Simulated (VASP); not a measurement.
# Cd in VASP: notebook

The runs below take Cd through single point, with PBE, HSE06, PBE0.

All numbers are computed with VASP 6.6.1; they aren't measurements. Logs are shortened: lines on timing, memory, paths and dates and some standing lists are left out, and cuts for length are marked.

## (1) The cell of the first run

The cell holds a single atom in a box, 1 atom: a = 14.000 Å, b = 14.400 Å, c = 14.800 Å, α = 90.00°, β = 90.00°, γ = 90.00°.

## (2) Single point, PBE, collinear spin, zero start

INCAR reads:

```
SYSTEM = Cd
PREC = Accurate ; ENCUT = 520
EDIFF = 1E-7 ; ISMEAR = -1
SIGMA = 0.01 ; LREAL = .False.
LASPH = .True. ; NELM = 150
ALGO = Normal ; ISIF = 2
LWAVE = .False. ; LCHARG = .False.
ISPIN = 2 ; MAGMOM = 0.01
LORBIT = 11 ; GGA = PE
NBANDS = 16 ; ISYM = 0
```

KPOINTS reads:

```
Automatic mesh
0
Gamma
  1 1 1
  0 0 0
```

POSCAR reads:

```
Cd
1.0
   14.0000000000      0.0000000000      0.0000000000
    0.0000000000     14.4000000000      0.0000000000
    0.0000000000      0.0000000000     14.8000000000
Cd
1
Direct
    0.5000000000      0.5000000000      0.5000000000
```

Potentials or basis: VASP PAW PBE potentials, release 64 (Cd).

Command:

```console
cat potpaw_PBE.64/Cd/POTCAR > POTCAR
mpirun -np 1 vasp_gam > vasp.out
```

OUTCAR:

```text
SYSTEM = Cd
   PREC = Accurate
   ENCUT = 520
   EDIFF = 1E-7
   ISMEAR = -1
   LREAL = .False.
   LASPH = .True.
   NELM = 150
   ISIF = 2
   ISPIN = 2
   LORBIT = 11
   GGA = PE
   ISYM = 0

 ion  position               nearest neighbor table
   1  0.500  0.500  0.500-

IMPORTANT INFORMATION: All symmetrisations will be switched off!
NOSYMM: (Re-)initialisation of all symmetry stuff for point group C_1.

----------------------------------------------------------------------------------------

                                     Primitive cell

  volume of cell :    2983.6800

  direct lattice vectors                    reciprocal lattice vectors
    14.000000000  0.000000000  0.000000000     0.071428571  0.000000000  0.000000000
     0.000000000 14.400000000  0.000000000     0.000000000  0.069444444  0.000000000
     0.000000000  0.000000000 14.800000000     0.000000000  0.000000000  0.067567568

  length of vectors
    14.000000000 14.400000000 14.800000000     0.071428571  0.069444444  0.067567568

  position of ions in fractional coordinates (direct lattice)
     0.500000000  0.500000000  0.500000000

  ion indices of the primitive-cell ions
   primitive index   ion index
                 1           1

----------------------------------------------------------------------------------------

 KPOINTS: Automatic mesh

Automatic generation of k-mesh.
 Grid dimensions read from file:
 generate k-points for:    1    1    1

 Generating k-lattice:

  Cartesian coordinates                     Fractional coordinates (reciprocal lattice)
     0.071428571  0.000000000  0.000000000     1.000000000  0.000000000  0.000000000
     0.000000000  0.069444444  0.000000000     0.000000000  1.000000000  0.000000000
     0.000000000  0.000000000  0.067567568     0.000000000  0.000000000  1.000000000

  Length of vectors
     0.071428571  0.069444444  0.067567568

  Shift w.r.t. Gamma in fractional coordinates (k-lattice)
     0.000000000  0.000000000  0.000000000

 Subroutine IBZKPT returns following result:
 ===========================================

 Found      1 irreducible k-points:

 Following reciprocal coordinates:
            Coordinates               Weight
  0.000000  0.000000  0.000000      1.000000
   k-points           NKPTS =      1   k-points in BZ     NKDIM =      1   number of bands    NBANDS=     16
   number of dos      NEDOS =    301   number of ions     NIONS =      1
   total plane-waves  NPLWV = ******
   dimension x,y,z NGX =   108 NGY =  108 NGZ =  112
   dimension x,y,z NGXF=   216 NGYF=  216 NGZF=  224
   ions per type =               1
   NGX,Y,Z   is equivalent  to a cutoff of  12.82, 12.47, 12.58 a.u.
   NGXF,Y,Z  is equivalent  to a cutoff of  25.65, 24.94, 25.16 a.u.
 SYSTEM =  Cd
   PREC   = accura    normal or accurate (medium, high low for compatibility)
   ISTART =      0    job   : 0-new  1-cont  2-samecut
   ICHARG =      2    charge: 1-file 2-atom 10-const
   ISPIN  =      2    spin polarized calculation?
   LNONCOLLINEAR =      F non collinear calculations
   LSORBIT =      F    spin-orbit coupling
   LASPH  =      T    aspherical Exc in radial PAW
   ENCUT  =  520.0 eV  38.22 Ry    6.18 a.u.  26.03 26.77 27.52*2*pi/ulx,y,z
   NELM   =    150;   NELMIN=  2; NELMDL= -5     # of ELM steps
   EDIFF  = 0.1E-06   stopping-criterion for ELM
   LREAL  =      F    real-space projection
   EDIFFG = 0.1E-05   stopping-criterion for IOM
   NSW    =      0    number of steps for IOM
   IBRION =     -1    ionic relax: 0-MD 1-quasi-New 2-CG
   NFREE  =      0    steps in history (QN), initial steepest desc. (CG)
   ISIF   =      2    stress and relaxation
   ISYM   =      0    0-nonsym 1-usesym 2-fastsym
   POTIM  = 0.5000    time-step for ionic-motion
   TEBEG  =    0.0;   TEEND  =   0.0 temperature during run
   PSTRESS=    0.0 pullay stress
   NELECT =      12.0000    total number of electrons
   NUPDOWN=      -1.0000    fix difference up-down
   EMIN   =  10.00;   EMAX   =-10.00  energy-range for DOS
   EFERMI =   0.00;   METHOD = LEGACY
   ISMEAR =    -1;   SIGMA  =   0.01  broadening in eV -4-tet -1-fermi 0-gaus
   EFERMI_NEDOS =   21; number of points for ismear=-14 and -15
   IALGO  =     38    algorithm
   IMIX   =      4    mixing-type and parameters
     AMIX     =   0.40;   BMIX     =  1.00
     AMIX_MAG =   1.60;   BMIX_MAG =  1.00
  volume/ion in A,a.u.               =    2983.68     20134.87
  Fermi-wavevector in a.u.,A,eV,Ry     =   0.260346  0.491983  0.922205  0.067780
  Thomas-Fermi vector in A             =   1.088001
   LORBIT       =     11    0 simple, 1 ext, 2 COOP (PROOUT), +10 PAW based schemes
   GGA     = PE    functional components
   LHFCALC =     F    Hartree Fock is set to
   AEXX    =    0.0000 exact exchange contribution
   IVDW    =     0    specifies the selected vdW correction
   LEPSILON=     F    determine dielectric tensor
   LRPA    =     F    only Hartree local field effects (RPA)
 spin polarized calculation
  energy-cutoff  :      520.00
  volume of cell :     2983.68
 maximum number of plane-waves:     40220
 NGX is ok and might be reduce to   108

 number of electron      12.0000006 magnetization       0.0000039

 number of electron      12.0000006 magnetization      -0.0000012

 Free energy of the ion-electron system (eV)
  ---------------------------------------------------
  ext. energy  EPLUGINS =         0.00000000
  ---------------------------------------------------
  free energy    TOTEN  =        -0.01418601 eV

  energy without entropy =       -0.01418601  energy(sigma->0) =       -0.01418601

 E-fermi :  -5.3424     XC(G=0):  -0.3454

 val. band max:       -5.6090891485   @ k =   0.0000   0.0000   0.0000
 cond. band min:      -1.1305455878   @ k =   0.0000   0.0000   0.0000
 fundamental gap:      4.4785435606
 Fermi energy:        -5.3424075054

 spin component 1

 k-point     1 :       0.0000    0.0000    0.0000
  band No.  band energies     occupation
      1     -11.6789      1.00000
      2     -11.6789      1.00000
      3     -11.6789      1.00000
      4     -11.6789      1.00000
      5     -11.6789      1.00000
      6      -5.6091      1.00000
[... 8 lines left out ...]
     15       0.7688      0.00000
     16       0.8095      0.00000
 Fermi energy:        -5.3424075054

 spin component 2

 k-point     1 :       0.0000    0.0000    0.0000
  band No.  band energies     occupation
      1     -11.6789      1.00000
      2     -11.6789      1.00000
      3     -11.6789      1.00000
      4     -11.6789      1.00000
      5     -11.6789      1.00000
      6      -5.6091      1.00000
[... 8 lines left out ...]
     15       0.7641      0.00000
     16       0.8064      0.00000

------------------------ aborting loop because EDIFF is reached ----------------------------------------

  FORCE on cell =-STRESS in cart. coord.  units (eV):
  Direction    XX          YY          ZZ          XY          YZ          ZX
  --------------------------------------------------------------------------------------
  -------------------------------------------------------------------------------------
  Total       -0.0004626     -0.0023548     -0.0019565     -0.0000000     -0.0000000      0.0000001
  in kB       -0.0002484     -0.0012645     -0.0010506     -0.0000000     -0.0000000      0.0000000
  external PRESSURE =      -0.0008545 kB  Pullay stress =       0.0000000 kB

 VOLUME and BASIS-vectors are now :
 -----------------------------------------------------------------------------
  energy-cutoff  :      520.00
  volume of cell :     2983.68
      direct lattice vectors                 reciprocal lattice vectors
    14.000000000  0.000000000  0.000000000     0.071428571  0.000000000  0.000000000
     0.000000000 14.400000000  0.000000000     0.000000000  0.069444444  0.000000000
     0.000000000  0.000000000 14.800000000     0.000000000  0.000000000  0.067567568

 POSITION                                       TOTAL-FORCE (eV/Angst)
 -----------------------------------------------------------------------------------
      7.00000      7.20000      7.40000        -0.000000     -0.000000     -0.000000
 -----------------------------------------------------------------------------------
    total drift:                               -0.000000     -0.000000     -0.000000

  FREE ENERGIE OF THE ION-ELECTRON SYSTEM (eV)
  ---------------------------------------------------
  free  energy   TOTEN  =        -0.0141860115 eV

  energy  without entropy=       -0.0141860115  energy(sigma->0) =       -0.01418601

 total charge

# of ion       s       p       d       tot
------------------------------------------
    1        0.781   0.000   9.517  10.299

 magnetization (x)

# of ion       s       p       d       tot
------------------------------------------
    1       -0.000  -0.000  -0.000  -0.000
```

Wall time 2.9 min (1 thread of AMD EPYC 9R45 (Zen 5), shared host); peak memory 2.6 GiB.

Results:

| Quantity | Value |
| --- | --- |
| Free energy | -0.0142 eV |
| Pressure | 0.0 GPa |
| Band gap on the k mesh | 4.48 eV |
| Net moment | 0.00 μB per cell |
| Valence electrons inside the program's atomic spheres | Cd 10.30 |

Levels at points of the mesh, in eV from the valence-band top:
Spin up:
```tsv
k point	band 4	band 5	band 6	band 7	band 8	band 9
(0.00, 0.00, 0.00)	-6.07	-6.07	0.00	4.48	4.48	4.48
```
Spin down:
| k point | band 3 | band 4 | band 5 | band 6 | band 7 | band 8 | band 9 | band 10 |
| --- | --- | --- | --- | --- | --- | --- | --- | --- |
| (0.00, 0.00, 0.00) | -6.07 | -6.07 | -6.07 | 0.00 | 4.48 | 4.48 | 4.48 | 5.49 |

## (3) Single point, HSE06, collinear spin, zero start

POSCAR is that of step 2.

INCAR.step1 reads:

```
  PREC = Accurate
  ENCUT = 520
  EDIFF = 1E-5
  ISMEAR = -1
  SIGMA = 0.01
  LREAL = F
  LASPH = T
  NELM = 150
  ALGO = Normal
  ISIF = 2
  LWAVE = T
  LCHARG = F
  ISPIN = 2
  MAGMOM = 0.01
  LORBIT = 11
  GGA = PE
  ISYM = 0
  NBANDS = 16
```

INCAR.step2 reads:

```
  PREC = Accurate
  ENCUT = 520
  EDIFF = 1E-6
  ISMEAR = -1
  SIGMA = 0.01
  LREAL = F
  LASPH = T
  NELM = 150
  ALGO = Normal
  ISIF = 2
  LWAVE = F
  LCHARG = F
  ISPIN = 2
  MAGMOM = 0.01
  LORBIT = 11
  GGA = PE
  LHFCALC = T
  HFSCREEN = 0.2079
  PRECFOCK = Normal
  ISTART = 1
  ISYM = 0
  NBANDS = 16
```

KPOINTS reads:

```
Automatic mesh
0
Gamma
  1 1 1
```

Potentials or basis: VASP PAW PBE potentials, release 64 (Cd).

Command:

```console
cat potpaw_PBE.64/Cd/POTCAR > POTCAR
cp INCAR.step1 INCAR
mpirun -np 1 vasp_gam > vasp.out
cp INCAR.step2 INCAR
mpirun -np 1 vasp_gam > vasp.out
```

Run time: 5.7 min. Hardware: 1 thread of AMD EPYC 9R45 (Zen 5), shared host; peak memory 2.8 GiB.

Results (log left out):

| Property | Result |
| --- | --- |
| Free energy | -0.0593 eV |
| Pressure | 0.0 GPa |
| Band gap on the k mesh | 5.00 eV |
| Net moment | 0.00 μB per cell |
| Valence electrons inside the program's atomic spheres | Cd 10.34 |

Levels at points of the mesh, in eV from the valence-band top:
Spin up:
| k point | band 4 | band 5 | band 6 | band 7 | band 8 | band 9 |
| --- | --- | --- | --- | --- | --- | --- |
| (0.00, 0.00, 0.00) | -7.49 | -7.49 | 0.00 | 5.00 | 5.00 | 5.00 |
Spin down:
```tsv
k point	band 2	band 3	band 4	band 5	band 6	band 7	band 8	band 9	band 10	band 11
(0.00, 0.00, 0.00)	-7.49	-7.49	-7.49	-7.49	0.00	5.00	5.00	5.00	5.84	6.54
```

Caveat: the PAW data sets were made with another functional, which shifts forces and pressure a little.

## (4) Single point, PBE0, collinear spin, zero start

POSCAR is that of step 3.

INCAR.step1 reads:

```
PREC = Accurate ; ENCUT = 520
EDIFF = 1E-5 ; ISMEAR = -1
SIGMA = 0.01 ; LREAL = F
LASPH = T ; NELM = 150
ALGO = Normal ; ISIF = 2
LWAVE = T ; ISPIN = 2
MAGMOM = 0.01 ; LORBIT = 11
GGA = PE ; ISYM = 0
NBANDS = 16
```

INCAR.step2 reads:

```
PREC = Accurate ; ENCUT = 520
EDIFF = 1E-6 ; ISMEAR = -1
SIGMA = 0.01 ; LREAL = F
LASPH = T ; NELM = 150
ALGO = Normal ; ISIF = 2
LWAVE = F ; LCHARG = T
ISPIN = 2 ; MAGMOM = 0.01
LORBIT = 11 ; GGA = PE
LHFCALC = T ; AEXX = 0.25
PRECFOCK = Normal ; LELF = T
LVHAR = T ; ISTART = 1
ISYM = 0 ; NBANDS = 16
```

KPOINTS is that of step 3.

Command:

```console
cat potpaw_PBE.64/Cd/POTCAR > POTCAR
cp INCAR.step1 INCAR
mpirun -np 1 vasp_gam > vasp.out
cp INCAR.step2 INCAR
mpirun -np 1 vasp_gam > vasp.out
```

Run time: 5.1 min. Hardware: 1 thread of AMD EPYC 9R45 (Zen 5), shared host; peak memory 2.7 GiB.

It converged, with:

```
Free energy                                           : -0.1024 eV
Pressure                                              : 0.0 GPa
Band gap on the k mesh                                : 5.74 eV
Net moment                                            : 0.00 μB per cell
Valence electrons inside the program's atomic spheres : Cd 10.34
```

Levels at points of the mesh, in eV from the valence-band top:
Spin up:
| k point | band 4 | band 5 | band 6 | band 7 | band 8 | band 9 |
| --- | --- | --- | --- | --- | --- | --- |
| (0.00, 0.00, 0.00) | -7.50 | -7.50 | 0.00 | 5.74 | 5.74 | 5.74 |
Spin down:
| k point | band 4 | band 5 | band 6 | band 7 | band 8 | band 9 |
| --- | --- | --- | --- | --- | --- | --- |
| (0.00, 0.00, 0.00) | -7.50 | -7.50 | 0.00 | 5.74 | 5.74 | 5.74 |

Caveat: the PAW data sets were made with another functional, which shifts forces and pressure a little.

## (5) The runs side by side

| level | grid for exact exchange (PRECFOCK) | share of exact exchange | screening parameter | gap on the mesh (eV) | pressure (GPa) | moment (μB) |
| --- | --- | --- | --- | --- | --- | --- |
| PBE | - | - | - | 4.48 | 0.0 | 0.00 |
| HSE06 | Normal | 0.25 | 0.2079 1/Å | 5.00 | 0.0 | 0.00 |
| PBE0 | Normal | 0.25 | - | 5.74 | 0.0 | 0.00 |

Alike in all rows: task single point; potentials or basis VASP PAW PBE potentials, release 64 (Cd); spin collinear, zero start; cell as given; k mesh 1 × 1 × 1; cutoff (eV) 520; smearing fermi-dirac 0.01 eV.

On the cell as given the gap runs from 4.48 eV (PBE) to 5.74 eV (PBE0).

Caveats: the PAW data sets were made with another functional, which shifts forces and pressure a little (at least some runs).

Absolute energies hang on the potentials; compare differences alone.
